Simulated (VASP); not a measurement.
# InSbH2 in VASP: a series of runs, part 2 of 2

VASP 6.6.1. The steps go on from the part before.

## Step 3: Single point, PBE+D3(BJ)

INCAR reads:

```
PREC = Accurate
ENCUT = 400
EDIFF = 1E-6
ISMEAR = 0
SIGMA = 0.05
LREAL = F
LASPH = T
NELM = 120
ALGO = Normal
ISIF = 2
LWAVE = F
LCHARG = T
LDIPOL = T
IDIPOL = 3
DIPOL = 0.5 0.5 0.282
GGA = PE
IVDW = 12
LELF = T
LVHAR = T
LVACPOTAV = T
NBANDS = 18
GGA_COMPAT = F
NELMDL = -8
```

KPOINTS reads:

```
regular mesh
0
Gamma
  6 6 1
```

POSCAR reads:

```
InSbH2
1.0
    4.6453219063      0.0000000000      0.0000000000
   -2.3226609532      4.0229667796      0.0000000000
    0.0000000000      0.0000000000     18.7745581424
In Sb H
1 1 2
Direct
    0.3333333333      0.6666666667      0.2543100139
    0.6666666667      0.3333333333      0.2130542817
    0.0807861506      0.5403932509      0.3294116482
   -0.0807861506      0.4596067491      0.3294116482
```

Potentials or basis: VASP PAW PBE potentials, release 64 (In_d, Sb, H).

On the command line:

```bash
$ cat potpaw_PBE.64/In_d/POTCAR potpaw_PBE.64/Sb/POTCAR potpaw_PBE.64/H/POTCAR > POTCAR
$ mpirun -np 1 vasp_std > vasp.out
```

It took 2.3 min on 1 thread of Intel Xeon 8481C, shared host; peak memory 0.35 GiB.

Results (log left out):

- Free energy: -11.2430 eV
- Largest force: 5.650 eV/Å
- Band gap on the k mesh: 0.21 eV (least direct gap 0.22 eV)
- Dispersion energy per atom: -0.095 eV

Forces in eV/Å, atoms in the order of the input:
```
In   1.806  1.042 -2.304
Sb  -1.095 -0.632 -1.420
H    4.141  2.391  2.990
H   -4.852 -2.801  0.734
```

Levels at points of the mesh, in eV from the valence-band top:
```
           k point  band 6  band 7  band 8  band 9  band 10  band 11  band 12  band 13  band 14  band 15
(0.00, 0.00, 0.00)  -10.74   -8.05   -1.56   -0.27    -0.01     0.21     2.70     3.48     3.77     3.91
(0.50, 0.00, 0.00)   -9.88   -8.29   -4.29   -1.52    -1.15     1.62     2.53     4.92     5.26     5.51
(0.00, 0.50, 0.00)  -10.14   -7.71   -4.88   -1.40    -0.05     0.80     2.04     4.71     5.20     5.41
```

Caveat: spin-orbit coupling is left out, which moves the levels of the heavy elements.

## Step 4: Single point, PBE+D3(BJ)

INCAR reads:

```
ALGO = Normal
DIPOL = 0.5 0.5 0.290
EDIFF = 1E-6
ENCUT = 400
GGA = PE
GGA_COMPAT = False
IDIPOL = 3
ISIF = 2
ISMEAR = 0
IVDW = 12
LASPH = True
LCHARG = False
LDIPOL = True
LREAL = False
LWAVE = False
NBANDS = 18
NELM = 120
NELMDL = -8
PREC = Accurate
SIGMA = 0.05
```

KPOINTS reads:

```
k-points
0
Gamma
  6 6 1
```

Edit POSCAR of step 3 so:

```diff
@@ -10,3 +10,3 @@
     0.6666666667      0.3333333333      0.2130542817
-    0.0807861506      0.5403932509      0.3294116482
-   -0.0807861506      0.4596067491      0.3294116482
+    0.2777800716      0.6388906397      0.3464559908
+   -0.2777800716      0.3611093603      0.3464559908
```

Potentials or basis: VASP PAW PBE potentials, release 64 (In_d, Sb, H).

On the command line:

```bash
$ cat potpaw_PBE.64/In_d/POTCAR potpaw_PBE.64/Sb/POTCAR potpaw_PBE.64/H/POTCAR > POTCAR
$ mpirun -np 1 vasp_std > vasp.out
```

OUTCAR:

```text
EDIFF = 1E-6
   ENCUT = 400
   GGA = PE
   ISIF = 2
   ISMEAR = 0
   IVDW = 12
   LASPH = True
   LREAL = False
   NELM = 120
   NELMDL = -8
   PREC = Accurate
 IVDW          = 12

 ion  position               nearest neighbor table
   1  0.333  0.667  0.254-   3 1.74   2 2.79   2 2.79   2 2.79
   2  0.667  0.333  0.213-   1 2.79   1 2.79   1 2.79
   3  0.278  0.639  0.346-   1 1.74
   4  0.722  0.361  0.346-

  LATTYP: Found a hexagonal cell.
 ALAT       =     4.6453219063
 C/A-ratio  =     4.0416054089

  Lattice vectors:

 A1 = (   4.6453219063,   0.0000000000,   0.0000000000)
 A2 = (  -2.3226609532,   4.0229667796,   0.0000000000)
 A3 = (   0.0000000000,   0.0000000000,  18.7745581424)

Analysis of symmetry for initial positions (statically):
=====================================================================
 Subroutine PRICEL returns:
 Original cell was already a primitive cell.

 Routine SETGRP: Setting up the symmetry group for a
 hexagonal supercell.

[... 164 lines left out ...]
 fundamental gap:      0.3770855380
 Fermi energy:        -2.9410175979

 k-point     1 :       0.0000    0.0000    0.0000
  band No.  band energies     occupation
      1     -17.0584      2.00000
      2     -17.0519      2.00000
      3     -17.0091      2.00000
      4     -16.8537      2.00000
      5     -16.8488      2.00000
      6     -12.7357      2.00000
[... 250 lines left out ...]
      5     -16.8609      2.00000
      6     -11.4699      2.00000
[... 10 lines left out ...]
     17       3.7881      0.00000
     18       4.1405      0.00000

------------------------ aborting loop because EDIFF is reached ----------------------------------------

 vacuum level on the upper side and lower side of the slab       (xc-potential included)         0.755        -0.767

 Edisp (eV)   -0.40380

 E8    (eV) :    -0.1850

  FORCE on cell =-STRESS in cart. coord.  units (eV):
  Direction    XX          YY          ZZ          XY          YZ          ZX
  --------------------------------------------------------------------------------------
  -------------------------------------------------------------------------------------
  Total       2.79945     2.25971    -5.45928     0.46743     0.06611     0.11450
  in kB      12.78356    10.31886   -24.92950     2.13449     0.30188     0.52287
  external pressure =       -0.61 kB  Pullay stress =        0.00 kB

 VOLUME and BASIS-vectors are now :
 -----------------------------------------------------------------------------
  energy-cutoff  :      400.00
  volume of cell :      350.86
      direct lattice vectors                 reciprocal lattice vectors
     4.645321906  0.000000000  0.000000000     0.215270334  0.124286385  0.000000000
    -2.322660953  4.022966780  0.000000000     0.000000000  0.248572771  0.000000000
     0.000000000  0.000000000 18.774558142     0.000000000  0.000000000  0.053263570

 POSITION                                       TOTAL-FORCE (eV/Angst)
 -----------------------------------------------------------------------------------
     -0.00000      2.68198      4.77456         0.129299      0.074651      0.921729
      2.32266      1.34099      4.00000        -0.135196     -0.078055      1.501662
     -0.19355      2.57024      6.50456         0.196429      0.113408     -0.023680
      2.51621      1.45273      6.50456        -0.190532     -0.110004     -2.399710
 -----------------------------------------------------------------------------------
    total drift:                               -0.000005     -0.000128     -0.000235

  FREE ENERGIE OF THE ION-ELECTRON SYSTEM (eV)
  ---------------------------------------------------
  free  energy   TOTEN  =       -10.9308180407 eV

  energy  without entropy=      -10.9308180384  energy(sigma->0) =      -10.93081804

 vacuum level on the upper side and lower side of the slab         2.649         1.076
```

It took 1.8 min on 1 thread of Intel Xeon 8481C, shared host; peak memory 0.35 GiB.

What came out:

```yaml
Free_energy: -10.9308 eV
Largest_force: 2.410 eV/Å
Band_gap_on_the_k_mesh: 0.38 eV (least direct gap 0.53 eV)
Dispersion_energy_per_atom: -0.101 eV
```

Forces in eV/Å, atoms in the order of the input:
```
In   0.129  0.075  0.922
Sb  -0.135 -0.078  1.502
H    0.196  0.113 -0.024
H   -0.191 -0.110 -2.400
```

Caveat: spin-orbit coupling is left out, which moves the levels of the heavy elements.

## Step 5: Summary

```tsv
cell	gap on the mesh (eV)	largest force (eV/Å)
as given, atomic positions A	0.39	1.57
as given, atomic positions B	0.21	5.65
as given, atomic positions C	0.38	2.41
```

Alike in all rows: task single point; level PBE+D3(BJ); potentials or basis VASP PAW PBE potentials, release 64 (In_d, Sb, H); no spin polarisation; k mesh 6 × 6 × 1; cutoff (eV) 400; smearing gaussian 0.05 eV.

Caveats: spin-orbit coupling is left out, which moves the levels of the heavy elements.

Absolute energies hang on the potentials; compare differences alone.
